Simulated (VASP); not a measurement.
# CdS (P6_3mc) in VASP: dielectric tensor with PBE

Aim: the dielectric tensor of CdS with PBE.

Everything below comes from runs of VASP 6.6.1. Logs are shortened: lines on timing, memory, paths and dates and some standing lists are left out, and cuts for length are marked.

## Step 1: The cell of the first run

It takes space group P6_3mc (No. 186, hexagonal). Conventional cell: a = 4.145 Å, b = 4.145 Å, c = 6.752 Å, α = 90.00°, β = 90.00°, γ = 120.00°. Cd (site symmetry 3m) has 4 S at 2.54 Å within 3.3 Å. S (site symmetry 3m) has 4 Cd at 2.54 Å within 3.3 Å.

## Step 2: Dielectric tensor, PBE

File INCAR:

```
SYSTEM = CdS
ALGO = Normal
EDIFF = 1E-8
ENCUT = 520
GGA = PE
ISIF = 2
ISMEAR = 0
LASPH = .TRUE.
LCHARG = .FALSE.
LEPSILON = .TRUE.
LREAL = .FALSE.
LWAVE = .FALSE.
NELM = 80
PREC = Accurate
SIGMA = 0.01
```

File KPOINTS:

```
k-points
0
G
  6 6 4
  0 0 0
```

File POSCAR:

```
CdS
1.0
    4.1453006366      0.0000000000      0.0000000000
   -2.0726503183      3.5899356576      0.0000000000
    0.0000000000      0.0000000000      6.7522835993
Cd S
2 2
Direct
    0.3333333333      0.6666666667     -0.0005872953
    0.6666666667      0.3333333333      0.4994127047
    0.3333333333      0.6666666667      0.3755872953
    0.6666666667      0.3333333333      0.8755872953
```

Potentials or basis: VASP PAW PBE potentials, release 64 (Cd, S).

Run with:

```bash
> cat potpaw_PBE.64/Cd/POTCAR potpaw_PBE.64/S/POTCAR > POTCAR
> mpirun -np 1 vasp_std > vasp.out
```

OUTCAR:

```text
SYSTEM = CdS
   EDIFF = 1E-8
   ENCUT = 520
   GGA = PE
   ISIF = 2
   ISMEAR = 0
   LASPH = .TRUE.
   LEPSILON = .TRUE.
   LREAL = .FALSE.
   NELM = 80
   PREC = Accurate

 ion  position               nearest neighbor table
   1  0.333  0.667  0.999-   4 2.54   4 2.54   4 2.54   3 2.54
   2  0.667  0.333  0.499-   3 2.54   3 2.54   3 2.54   4 2.54
   3  0.333  0.667  0.376-   2 2.54   2 2.54   2 2.54   1 2.54
   4  0.667  0.333  0.876-   1 2.54   1 2.54   1 2.54   2 2.54

  LATTYP: Found a hexagonal cell.
 ALAT       =     4.1453006366
 C/A-ratio  =     1.6289008184

  Lattice vectors:

 A1 = (   4.1453006366,   0.0000000000,   0.0000000000)
 A2 = (  -2.0726503183,   3.5899356576,   0.0000000000)
 A3 = (   0.0000000000,   0.0000000000,   6.7522835993)

Analysis of symmetry for initial positions (statically):
=====================================================================
 Subroutine PRICEL returns:
 Original cell was already a primitive cell.

 Routine SETGRP: Setting up the symmetry group for a
 hexagonal supercell.

 Subroutine GETGRP returns: Found 12 space group operations
 (whereof  6 operations were pure point group operations)
 out of a pool of 24 trial point group operations.

The static configuration has the point symmetry C_3v.
 The point group associated with its full space group is C_6v.

Analysis of symmetry for dynamics (positions and initial velocities):
=====================================================================
 Subroutine PRICEL returns:
 Original cell was already a primitive cell.

 Routine SETGRP: Setting up the symmetry group for a
 hexagonal supercell.

 Subroutine GETGRP returns: Found 12 space group operations
 (whereof  6 operations were pure point group operations)
 out of a pool of 24 trial point group operations.

The dynamic configuration has the point symmetry C_3v.
 The point group associated with its full space group is C_6v.

 Subroutine INISYM returns: Found 12 space group operations
 (whereof  6 operations are pure point group operations),
 and found     1 'primitive' translations

----------------------------------------------------------------------------------------

                                     Primitive cell

  volume of cell :     100.4832

  direct lattice vectors                    reciprocal lattice vectors
     4.145300637  0.000000000  0.000000000     0.241237027  0.139278262  0.000000000
    -2.072650318  3.589935658  0.000000000     0.000000000  0.278556525  0.000000000
     0.000000000  0.000000000  6.752283599     0.000000000  0.000000000  0.148098045

  length of vectors
     4.145300637  4.145300637  6.752283599     0.278556525  0.278556525  0.148098045

  position of ions in fractional coordinates (direct lattice)
     0.333333333  0.666666667  0.999412705
     0.666666667  0.333333333  0.499412705
     0.333333333  0.666666667  0.375587295
     0.666666667  0.333333333  0.875587295

  ion indices of the primitive-cell ions
   primitive index   ion index
                 1           1
                 2           2
                 3           3
                 4           4

----------------------------------------------------------------------------------------

 KPOINTS: k-points

Automatic generation of k-mesh.
 Grid dimensions read from file:
 generate k-points for:    6    6    4

 Generating k-lattice:

[... 78 lines left out ...]
  volume/ion in A,a.u.               =      25.12       169.52
  Fermi-wavevector in a.u.,A,eV,Ry     =   1.162727  2.197236 18.394190  1.351935
  Thomas-Fermi vector in A             =   2.299285
   LORBIT       =      0    0 simple, 1 ext, 2 COOP (PROOUT), +10 PAW based schemes
   GGA     = PE    functional components
   LHFCALC =     F    Hartree Fock is set to
   AEXX    =    0.0000 exact exchange contribution
   IVDW    =     0    specifies the selected vdW correction
   LEPSILON=     T    determine dielectric tensor
   LRPA    =     F    only Hartree local field effects (RPA)
 non-spin polarized calculation
 Gauss-broadening in eV      SIGMA  =   0.01
  energy-cutoff  :      520.00
  volume of cell :      100.48
 maximum number of plane-waves:      2738
 NGX is ok and might be reduce to    32

--------------------------------------- Ionic step        1  -------------------------------------------

 number of electron      35.9999995 magnetization

 E-fermi :   1.2968     XC(G=0):  -9.0848

 val. band max:        1.2081681711   @ k =   0.0000   0.0000   0.0000
 cond. band min:       2.4044879389   @ k =   0.0000   0.0000   0.0000
 fundamental gap:      1.1963197678
 Fermi energy:         1.2968423302

 k-point     1 :       0.0000    0.0000    0.0000
  band No.  band energies     occupation
      1     -11.0902      2.00000
      2     -10.6702      2.00000
      3      -6.4586      2.00000
      4      -6.4503      2.00000
      5      -6.4503      2.00000
      6      -6.3680      2.00000
[... 514 lines left out ...]
     21       7.3174      0.00000
     22       7.3174      0.00000

  FORCE on cell =-STRESS in cart. coord.  units (eV):
  Direction    XX          YY          ZZ          XY          YZ          ZX
  --------------------------------------------------------------------------------------
  -------------------------------------------------------------------------------------
  Total        1.5223415      1.5223415      1.5056078      0.0000000      0.0000000      0.0000000
  in kB       24.2733264     24.2733264     24.0065125      0.0000000      0.0000000      0.0000000
  external PRESSURE =      24.1843884 kB  Pullay stress =       0.0000000 kB

 VOLUME and BASIS-vectors are now :
 -----------------------------------------------------------------------------
  energy-cutoff  :      520.00
  volume of cell :      100.48
      direct lattice vectors                 reciprocal lattice vectors
     4.145300637  0.000000000  0.000000000     0.241237027  0.139278262  0.000000000
    -2.072650318  3.589935658  0.000000000     0.000000000  0.278556525  0.000000000
     0.000000000  0.000000000  6.752283599     0.000000000  0.000000000  0.148098045

 POSITION                                       TOTAL-FORCE (eV/Angst)
 -----------------------------------------------------------------------------------
     -0.00000      2.39329      6.74832        -0.000000      0.000000     -0.001555
      2.07265      1.19665      3.37218         0.000000     -0.000000     -0.001555
     -0.00000      2.39329      2.53607        -0.000000      0.000000      0.001555
      2.07265      1.19665      5.91221         0.000000      0.000000      0.001555
 -----------------------------------------------------------------------------------
    total drift:                               -0.000000     -0.000000     -0.000976

  FREE ENERGIE OF THE ION-ELECTRON SYSTEM (eV)
  ---------------------------------------------------
  free  energy   TOTEN  =       -12.2666483334 eV

  energy  without entropy=      -12.2666483334  energy(sigma->0) =      -12.26664833

 HEAD OF MICROSCOPIC STATIC DIELECTRIC TENSOR (INDEPENDENT PARTICLE, excluding Hartree and local field effects)
 ------------------------------------------------------
           7.028065     0.000000     0.000000
           0.000000     7.028065    -0.000000
           0.000000     0.000000     6.910919
 ------------------------------------------------------

 Free energy of the ion-electron system (eV)
  ---------------------------------------------------
  ---------------------------------------------------
  free energy    TOTEN  =        -1.70176844 eV

  energy without entropy =       -1.70176844

------------------------ aborting loop because EDIFF is reached ----------------------------------------

--------------------------------------- Ionic step        2  -------------------------------------------

------------------------ aborting loop because EDIFF is reached ----------------------------------------

--------------------------------------- Ionic step        3  -------------------------------------------

 Free energy of the ion-electron system (eV)
  ---------------------------------------------------
  ---------------------------------------------------
  free energy    TOTEN  =        -1.67242738 eV

  energy without entropy =       -1.67242738

------------------------ aborting loop because EDIFF is reached ----------------------------------------

 PIEZOELECTRIC TENSOR FIELD DIRECTION 3  (e Angst)
 -----------------------------------------------------------------------------
     2.14028  0.00000  0.00000           ( -0.02005  0.00000  0.00000)
    -0.00000  2.14028 -0.00000           ( -0.00000 -0.02005 -0.00000)
    -0.00000 -0.00000 -4.36607           (  0.00000 -0.00000  0.04253)

 PIEZOELECTRIC TENSOR FIELD DIRECTION 3  (C/m^2)
 -----------------------------------------------------------------------------
     0.34126  0.00000  0.00000
    -0.00000  0.34126 -0.00000
    -0.00000 -0.00000 -0.69616

 MACROSCOPIC STATIC DIELECTRIC TENSOR (including local field effects in DFT)
 ------------------------------------------------------
           6.693460    -0.000000     0.000000
           0.000000     6.693460    -0.000000
           0.000000     0.000000     6.595644
 ------------------------------------------------------

 PIEZOELECTRIC TENSOR (including local field effects)  for field in x, y, z        (e  Angst)
          XX          YY          ZZ          XY          YZ          ZX
  --------------------------------------------------------------------------------
  x    -0.00000    -0.00000     0.00000    -0.00000     0.00000     2.21501
  y    -0.00000     0.00000     0.00000     0.00000     2.21501     0.00000
  z     2.14028     2.14028    -4.36607     0.00000     0.00000     0.00000

 PIEZOELECTRIC TENSOR (including local field effects)  for field in x, y, z        (C/m^2)
          XX          YY          ZZ          XY          YZ          ZX
  --------------------------------------------------------------------------------
  x    -0.00000    -0.00000     0.00000    -0.00000     0.00000     0.35318
  y    -0.00000     0.00000     0.00000     0.00000     0.35318     0.00000
  z     0.34126     0.34126    -0.69616     0.00000     0.00000     0.00000

 BORN EFFECTIVE CHARGES (including local field effects) (in |e|, cummulative output)
 ---------------------------------------------------------------------------------
 ion    1
    1     2.19572    -0.00000    -0.00000
    2     0.00000     2.19572    -0.00000
    3     0.00000     0.00000     2.26032
 ion    2
    1     2.19572     0.00000    -0.00000
    2     0.00000     2.19572    -0.00000
    3     0.00000     0.00000     2.26032
 ion    3
    1    -2.19572     0.00000     0.00000
    2     0.00000    -2.19572     0.00000
    3     0.00000    -0.00000    -2.26032
 ion    4
    1    -2.19572     0.00000    -0.00000
    2    -0.00000    -2.19572     0.00000
    3     0.00000     0.00000    -2.26032
```

Wall time 4.2 min (1 thread of Intel Xeon 6975P-C (Granite Rapids), shared host); peak memory 0.43 GiB.

What came out:

```yaml
Band_gap_on_the_k_mesh: 1.20 eV
Electronic_dielectric_tensor_diagonal: 6.69, 6.69, 6.60
Born_charges_mean_of_the_diagonal: Cd +2.22; S -2.22 e
```

Levels at points of the mesh, in eV from the valence-band top:
```
           k point  band 15  band 16  band 17  band 18  band 19  band 20  band 21  band 22
(0.00, 0.00, 0.00)    -0.74    -0.05     0.00     0.00     1.20     2.79     6.48     6.48
(0.50, 0.00, 0.00)    -2.61    -1.84    -1.28    -0.74     3.70     3.89     5.10     6.37
(0.00, 0.00, 0.50)    -0.38    -0.38    -0.38    -0.38     2.84     2.84     6.18     6.18
(0.50, 0.00, 0.50)    -1.32    -1.32    -1.31    -1.31     3.48     3.48     5.37     5.37
```

Electronic dielectric tensor:
```
6.69 0.00 0.00
0.00 6.69 0.00
0.00 0.00 6.60
```

Born effective charge tensors (e):
atom 1, Cd
```
2.20 0.00 0.00
0.00 2.20 0.00
0.00 0.00 2.26
```
atom 2, Cd
```
2.20 0.00 0.00
0.00 2.20 0.00
0.00 0.00 2.26
```
atom 3, S
```
-2.20  0.00  0.00
 0.00 -2.20  0.00
 0.00  0.00 -2.26
```
atom 4, S
```
-2.20  0.00  0.00
 0.00 -2.20  0.00
 0.00  0.00 -2.26
```
